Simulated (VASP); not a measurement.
# Sc (Fd-3m) in VASP: a series of runs

The runs below take Sc through electric field gradients, with PBE.

All numbers are computed with VASP 6.6.1; they aren't measurements. Logs are shortened: lines on timing, memory, paths and dates and some standing lists are left out, and cuts for length are marked.

## (1) The cell of the first run

The structure is cubic, space group Fd-3m (No. 227). Conventional cell: a = 6.329 Å, b = 6.329 Å, c = 6.329 Å, α = 90.00°, β = 90.00°, γ = 90.00°. Sc (site symmetry -43m) has 4 Sc at 2.74 Å within 3.6 Å.

This isn't the form of Sc at room conditions, which is hcp.

## (2) Electric field gradients, PBE (31.69 Å³/atom)

INCAR

```
ALGO = Normal
EDIFF = 1E-8
ENCUT = 520
GGA = PE
ISIF = 2
ISMEAR = -1
LASPH = True
LCHARG = False
LEFG = True
LREAL = False
LWAVE = False
NBANDS = 18
NELM = 100
PREC = Accurate
SIGMA = 0.03
```

KPOINTS

```
k-points
0
Gamma
  10 10 10
```

POSCAR

```
Sc
1.0
    0.0000000000      3.1643531195      3.1643531195
    3.1643531195      0.0000000000      3.1643531195
    3.1643531195      3.1643531195      0.0000000000
Sc
2
Direct
    0.0000000000      0.0000000000      0.0000000000
    0.2500000000      0.2500000000      0.2500000000
```

Potentials or basis: VASP PAW PBE potentials, release 64 (Sc_sv).

Run with:

```bash
$ cat potpaw_PBE.64/Sc_sv/POTCAR > POTCAR
$ mpirun -np 1 vasp_std > vasp.out
```

OUTCAR:

```text
EDIFF = 1E-8
   ENCUT = 520
   GGA = PE
   ISIF = 2
   ISMEAR = -1
   LASPH = True
   LREAL = False
   NELM = 100
   PREC = Accurate

 ion  position               nearest neighbor table
   1  0.000  0.000  0.000-   2 2.74   2 2.74   2 2.74   2 2.74
   2  0.250  0.250  0.250-   1 2.74   1 2.74   1 2.74   1 2.74

  LATTYP: Found a face centered cubic cell.
 ALAT       =     6.3287062390

  Lattice vectors:

 A1 = (   0.0000000000,   3.1643531195,   3.1643531195)
 A2 = (   3.1643531195,   0.0000000000,   3.1643531195)
 A3 = (   3.1643531195,   3.1643531195,   0.0000000000)

Analysis of symmetry for initial positions (statically):
=====================================================================
 Subroutine PRICEL returns:
 Original cell was already a primitive cell.

 Routine SETGRP: Setting up the symmetry group for a
 face centered cubic supercell.

 Subroutine GETGRP returns: Found 48 space group operations
 (whereof 24 operations were pure point group operations)
 out of a pool of 48 trial point group operations.

The static configuration has the point symmetry T_d .
 The point group associated with its full space group is O_h .

Analysis of symmetry for dynamics (positions and initial velocities):
=====================================================================
 Subroutine PRICEL returns:
 Original cell was already a primitive cell.

 Routine SETGRP: Setting up the symmetry group for a
 face centered cubic supercell.

 Subroutine GETGRP returns: Found 48 space group operations
 (whereof 24 operations were pure point group operations)
 out of a pool of 48 trial point group operations.

The dynamic configuration has the point symmetry T_d .
 The point group associated with its full space group is O_h .

 Subroutine INISYM returns: Found 48 space group operations
 (whereof 24 operations are pure point group operations),
 and found     1 'primitive' translations

----------------------------------------------------------------------------------------

                                     Primitive cell

  volume of cell :      63.3702

  direct lattice vectors                    reciprocal lattice vectors
     0.000000000  3.164353119  3.164353119    -0.158010178  0.158010178  0.158010178
     3.164353119  0.000000000  3.164353119     0.158010178 -0.158010178  0.158010178
     3.164353119  3.164353119  0.000000000     0.158010178  0.158010178 -0.158010178

  length of vectors
     4.475071098  4.475071098  4.475071098     0.273681657  0.273681657  0.273681657

  position of ions in fractional coordinates (direct lattice)
     0.000000000  0.000000000  0.000000000
     0.250000000  0.250000000  0.250000000

  ion indices of the primitive-cell ions
   primitive index   ion index
                 1           1
                 2           2

----------------------------------------------------------------------------------------

 KPOINTS: k-points

Automatic generation of k-mesh.
 Grid dimensions read from file:
 generate k-points for:   10   10   10

 Generating k-lattice:

  Cartesian coordinates                     Fractional coordinates (reciprocal lattice)
    -0.015801018  0.015801018  0.015801018     0.100000000  0.000000000  0.000000000
     0.015801018 -0.015801018  0.015801018     0.000000000  0.100000000  0.000000000
     0.015801018  0.015801018 -0.015801018     0.000000000  0.000000000  0.100000000

  Length of vectors
     0.027368166  0.027368166  0.027368166

  Shift w.r.t. Gamma in fractional coordinates (k-lattice)
     0.000000000  0.000000000  0.000000000

 Subroutine IBZKPT returns following result:
 ===========================================

 Found     47 irreducible k-points:

 Following reciprocal coordinates:
            Coordinates               Weight
  0.000000  0.000000  0.000000      1.000000
  0.100000  0.000000  0.000000      8.000000
  0.200000  0.000000  0.000000      8.000000
  0.300000  0.000000  0.000000      8.000000
  0.400000  0.000000  0.000000      8.000000
  0.500000  0.000000  0.000000      4.000000
[... 16 lines left out ...]
  0.300000  0.300000  0.000000      6.000000
  0.400000  0.300000  0.000000     24.000000
 [... further k-points ...]
   k-points           NKPTS =     47   k-points in BZ     NKDIM =     47   number of bands    NBANDS=     18
   number of dos      NEDOS =    301   number of ions     NIONS =      2
   total plane-waves  NPLWV =  46656
   dimension x,y,z NGX =    36 NGY =   36 NGZ =   36
   dimension x,y,z NGXF=    72 NGYF=   72 NGZF=   72
   ions per type =               2
   NGX,Y,Z   is equivalent  to a cutoff of  13.37, 13.37, 13.37 a.u.
   NGXF,Y,Z  is equivalent  to a cutoff of  26.75, 26.75, 26.75 a.u.
 SYSTEM =  unknown system
   PREC   = accura    normal or accurate (medium, high low for compatibility)
   ISTART =      0    job   : 0-new  1-cont  2-samecut
   ICHARG =      2    charge: 1-file 2-atom 10-const
   ISPIN  =      1    spin polarized calculation?
   LNONCOLLINEAR =      F non collinear calculations
   LSORBIT =      F    spin-orbit coupling
   LASPH  =      T    aspherical Exc in radial PAW
   ENCUT  =  520.0 eV  38.22 Ry    6.18 a.u.   8.32  8.32  8.32*2*pi/ulx,y,z
   NELM   =    100;   NELMIN=  2; NELMDL= -5     # of ELM steps
   EDIFF  = 0.1E-07   stopping-criterion for ELM
   LREAL  =      F    real-space projection
   EDIFFG = 0.1E-06   stopping-criterion for IOM
   NSW    =      0    number of steps for IOM
   IBRION =     -1    ionic relax: 0-MD 1-quasi-New 2-CG
   NFREE  =      0    steps in history (QN), initial steepest desc. (CG)
   ISIF   =      2    stress and relaxation
   ISYM   =      2    0-nonsym 1-usesym 2-fastsym
   POTIM  = 0.5000    time-step for ionic-motion
   TEBEG  =    0.0;   TEEND  =   0.0 temperature during run
   PSTRESS=    0.0 pullay stress
   NELECT =      22.0000    total number of electrons
   NUPDOWN=      -1.0000    fix difference up-down
   EMIN   =  10.00;   EMAX   =-10.00  energy-range for DOS
   EFERMI =   0.00;   METHOD = LEGACY
   ISMEAR =    -1;   SIGMA  =   0.03  broadening in eV -4-tet -1-fermi 0-gaus
   EFERMI_NEDOS =   21; number of points for ismear=-14 and -15
   IALGO  =     38    algorithm
   IMIX   =      4    mixing-type and parameters
     AMIX     =   0.40;   BMIX     =  1.00
     AMIX_MAG =   1.60;   BMIX_MAG =  1.00
  volume/ion in A,a.u.               =      31.69       213.82
  Fermi-wavevector in a.u.,A,eV,Ry     =   1.150591  2.174301 18.012188  1.323859
  Thomas-Fermi vector in A             =   2.287253
   LORBIT       =      0    0 simple, 1 ext, 2 COOP (PROOUT), +10 PAW based schemes
   GGA     = PE    functional components
   LHFCALC =     F    Hartree Fock is set to
   AEXX    =    0.0000 exact exchange contribution
   IVDW    =     0    specifies the selected vdW correction
   LEPSILON=     F    determine dielectric tensor
   LRPA    =     F    only Hartree local field effects (RPA)
 non-spin polarized calculation
  energy-cutoff  :      520.00
  volume of cell :       63.37
 maximum number of plane-waves:      1731
 NGX is ok and might be reduce to    36
   NGX = 17   NGY = 17   NGZ = 17

 number of electron      22.0000001 magnetization

 Free energy of the ion-electron system (eV)
  ---------------------------------------------------
  ext. energy  EPLUGINS =         0.00000000
  ---------------------------------------------------
  free energy    TOTEN  =        -8.51412377 eV

  energy without entropy =       -8.50120933  energy(sigma->0) =       -8.50766655

 E-fermi :   2.1551     XC(G=0):  -8.7068

 val. band max:        2.1334335960   @ k =   0.5000   0.1000   0.0000
 cond. band min:       2.1723038697   @ k =   0.3000   0.1000   0.0000
 fundamental gap:      0.0388702738
 Fermi energy:         2.1551464323

 k-point     1 :       0.0000    0.0000    0.0000
  band No.  band energies     occupation
      1     -47.7271      2.00000
      2     -47.4403      2.00000
      3     -26.5210      2.00000
      4     -26.5210      2.00000
      5     -26.5210      2.00000
      6     -26.0355      2.00000
[... 10 lines left out ...]
     17       3.8571      0.00000
     18       5.8620      0.00000
[... 463 lines left out ...]
 k-point    24 :       0.4000    0.3000    0.0000
  band No.  band energies     occupation
      1     -47.6478      2.00000
      2     -47.5207      2.00000
      3     -26.6183      2.00000
      4     -26.6136      2.00000
      5     -26.3962      2.00000
      6     -26.1718      2.00000
[... 10 lines left out ...]
     17       4.4617      0.00000
     18       4.8883      0.00000

 [... further k-points ...]

------------------------ aborting loop because EDIFF is reached ----------------------------------------

  FORCE on cell =-STRESS in cart. coord.  units (eV):
  Direction    XX          YY          ZZ          XY          YZ          ZX
  --------------------------------------------------------------------------------------
  -------------------------------------------------------------------------------------
  Total        0.4251028      0.4251028      0.4251028     -0.0000000      0.0000000     -0.0000000
  in kB       10.7478029     10.7478029     10.7478029     -0.0000000      0.0000000     -0.0000000
  external PRESSURE =      10.7478029 kB  Pullay stress =       0.0000000 kB

 VOLUME and BASIS-vectors are now :
 -----------------------------------------------------------------------------
  energy-cutoff  :      520.00
  volume of cell :       63.37
      direct lattice vectors                 reciprocal lattice vectors
     0.000000000  3.164353119  3.164353119    -0.158010178  0.158010178  0.158010178
     3.164353119  0.000000000  3.164353119     0.158010178 -0.158010178  0.158010178
     3.164353119  3.164353119  0.000000000     0.158010178  0.158010178 -0.158010178

 POSITION                                       TOTAL-FORCE (eV/Angst)
 -----------------------------------------------------------------------------------
      0.00000      0.00000      0.00000        -0.000000     -0.000000     -0.000000
      1.58218      1.58218      1.58218         0.000000      0.000000      0.000000
 -----------------------------------------------------------------------------------
    total drift:                                0.000000      0.000000      0.000000

  FREE ENERGIE OF THE ION-ELECTRON SYSTEM (eV)
  ---------------------------------------------------
  free  energy   TOTEN  =        -8.5141237716 eV

  energy  without entropy=       -8.5012093285  energy(sigma->0) =       -8.50766655

 Electric field gradients (V/A^2)
---------------------------------------------------------------------
 ion       V_xx      V_yy      V_zz      V_xy      V_xz      V_yz
---------------------------------------------------------------------
   1       0.000    -0.000    -0.000    -0.001    -0.001    -0.001
   2       0.000    -0.000    -0.000    -0.001    -0.001    -0.001
---------------------------------------------------------------------

 Electric field gradients after diagonalization (V/A^2)
 (convention: |V_zz| > |V_xx| > |V_yy|)
----------------------------------------------------------------------
 ion       V_xx      V_yy      V_zz     asymmetry (V_yy - V_xx)/ V_zz
----------------------------------------------------------------------
   1       0.001     0.001    -0.002       0.000
   2       0.001     0.001    -0.002       0.000
----------------------------------------------------------------------

           NMR quadrupolar parameters

 Cq : quadrupolar parameter    Cq=e*Q*V_zz/h
 eta: asymmetry parameters     (V_yy - V_xx)/ V_zz
 Q  : nuclear electric quadrupole moment in mb (millibarn)
----------------------------------------------------------------------
 ion       Cq(MHz)       eta       Q (mb)
----------------------------------------------------------------------
   1      -0.000       0.000       1.000
   2      -0.000       0.000       1.000
----------------------------------------------------------------------
```

It took 80 s on 1 thread of Intel Xeon 8259CL, shared host; peak memory 0.21 GiB.

What came out:

```yaml
Free_energy: -8.5141 eV
Pressure: 1.1 GPa
Band_gap_on_the_k_mesh: zero (bands 11 and 12 overlap by 0.52 eV)
Largest_electric_field_gradient_by_atom: zero within the noise of the run
```

## (3) Electric field gradients, PBE (31.69 Å³/atom)

INCAR

```
SYSTEM = Sc
PREC = Accurate ; ENCUT = 520
EDIFF = 1E-8 ; ISMEAR = -1
SIGMA = 0.03 ; LREAL = .False.
LASPH = .True. ; NELM = 100
ALGO = Normal ; ISIF = 2
LWAVE = .False. ; LCHARG = .False.
GGA = PE ; LEFG = .True.
NBANDS = 18
```

KPOINTS

```
Automatic mesh
0
Gamma
  10 10 10
  0 0 0
```

POSCAR is that of step 2.

Potentials or basis: VASP PAW PBE potentials, release 64 (Sc_sv).

Run with:

```bash
$ cat potpaw_PBE.64/Sc_sv/POTCAR > POTCAR
$ mpirun -np 1 vasp_std > vasp.out
```

OUTCAR:

```text
SYSTEM = Sc
   PREC = Accurate
   ENCUT = 520
   EDIFF = 1E-8
   ISMEAR = -1
   LREAL = .False.
   LASPH = .True.
   NELM = 100
   ISIF = 2
   GGA = PE

 ion  position               nearest neighbor table
   1  0.000  0.000  0.000-   2 2.74   2 2.74   2 2.74   2 2.74
   2  0.250  0.250  0.250-   1 2.74   1 2.74   1 2.74   1 2.74

  LATTYP: Found a face centered cubic cell.
 ALAT       =     6.3287062390

  Lattice vectors:

 A1 = (   0.0000000000,   3.1643531195,   3.1643531195)
 A2 = (   3.1643531195,   0.0000000000,   3.1643531195)
[... 718 lines left out ...]
  ---------------------------------------------------
  free  energy   TOTEN  =        -8.5141237716 eV

  energy  without entropy=       -8.5012093285  energy(sigma->0) =       -8.50766655

 Electric field gradients (V/A^2)
---------------------------------------------------------------------
 ion       V_xx      V_yy      V_zz      V_xy      V_xz      V_yz
---------------------------------------------------------------------
   1       0.000    -0.000    -0.000    -0.001    -0.001    -0.001
   2       0.000    -0.000    -0.000    -0.001    -0.001    -0.001
---------------------------------------------------------------------

 Electric field gradients after diagonalization (V/A^2)
 (convention: |V_zz| > |V_xx| > |V_yy|)
----------------------------------------------------------------------
 ion       V_xx      V_yy      V_zz     asymmetry (V_yy - V_xx)/ V_zz
----------------------------------------------------------------------
   1       0.001     0.001    -0.002       0.000
   2       0.001     0.001    -0.002       0.000
----------------------------------------------------------------------

           NMR quadrupolar parameters

 Cq : quadrupolar parameter    Cq=e*Q*V_zz/h
 eta: asymmetry parameters     (V_yy - V_xx)/ V_zz
 Q  : nuclear electric quadrupole moment in mb (millibarn)
----------------------------------------------------------------------
 ion       Cq(MHz)       eta       Q (mb)
----------------------------------------------------------------------
   1      -0.000       0.000       1.000
   2      -0.000       0.000       1.000
----------------------------------------------------------------------
```

OSZICAR:

```text
N       E                     dE             d eps       ncg     rms          rms(c)
DAV:   1     0.305877511749E+03    0.30588E+03   -0.10238E+04  1692   0.122E+03
DAV:   2     0.648725215476E+01   -0.29939E+03   -0.29397E+03  2028   0.521E+02
DAV:   3    -0.909200804007E+01   -0.15579E+02   -0.14906E+02  2606   0.133E+02
DAV:   4    -0.955097582232E+01   -0.45897E+00   -0.45611E+00  2554   0.241E+01
DAV:   5    -0.955859272881E+01   -0.76169E-02   -0.75963E-02  2780   0.298E+00    0.622E+00
DAV:   6    -0.855718146804E+01    0.10014E+01   -0.38059E+00  2392   0.169E+01    0.128E+00
DAV:   7    -0.851985249714E+01    0.37329E-01   -0.18794E-01  2528   0.334E+00    0.554E-01
DAV:   8    -0.851445179641E+01    0.54007E-02   -0.19461E-02  2178   0.173E+00    0.202E-01
DAV:   9    -0.851417580136E+01    0.27600E-03   -0.53049E-03  2374   0.714E-01    0.523E-02
DAV:  10    -0.851412191597E+01    0.53885E-04   -0.69625E-04  2712   0.242E-01    0.699E-03
DAV:  11    -0.851412495003E+01   -0.30341E-05   -0.79049E-06  2466   0.326E-02    0.611E-03
DAV:  12    -0.851412398600E+01    0.96403E-06   -0.69805E-06  2368   0.266E-02    0.612E-04
DAV:  13    -0.851412378437E+01    0.20163E-06   -0.11271E-07  2534   0.393E-03    0.152E-04
DAV:  14    -0.851412376519E+01    0.19185E-07   -0.21768E-09  1236   0.702E-04    0.300E-05
DAV:  15    -0.851412377155E+01   -0.63619E-08   -0.46881E-10  1154   0.466E-04
   1 F= -.85141238E+01 E0= -.85076666E+01  d E =-.129144E-01
```

stdout:

```text
POSCAR found type information on POSCAR Sc
 POSCAR found :  1 types and       2 ions
 scaLAPACK will be used
 LDA part: xc-table for (Slater+PW92), standard interpolation
 POSCAR, INCAR and KPOINTS ok, starting setup
 FFT: planning ... GRIDC
 FFT: planning ... GRID_SOFT
 FFT: planning ... GRID
 WAVECAR not read
 entering main loop
ion   1

ion   2
```

Wall time 87 s (1 thread of Intel Xeon 8259CL, shared host); peak memory 0.21 GiB.

What came out:

| Quantity | Value |
| --- | --- |
| Free energy | -8.5141 eV |
| Pressure | 1.1 GPa |
| Band gap on the k mesh | zero (bands 11 and 12 overlap by 0.52 eV) |
| Largest electric field gradient by atom | zero within the noise of the run |

[end of part 1 of 2]
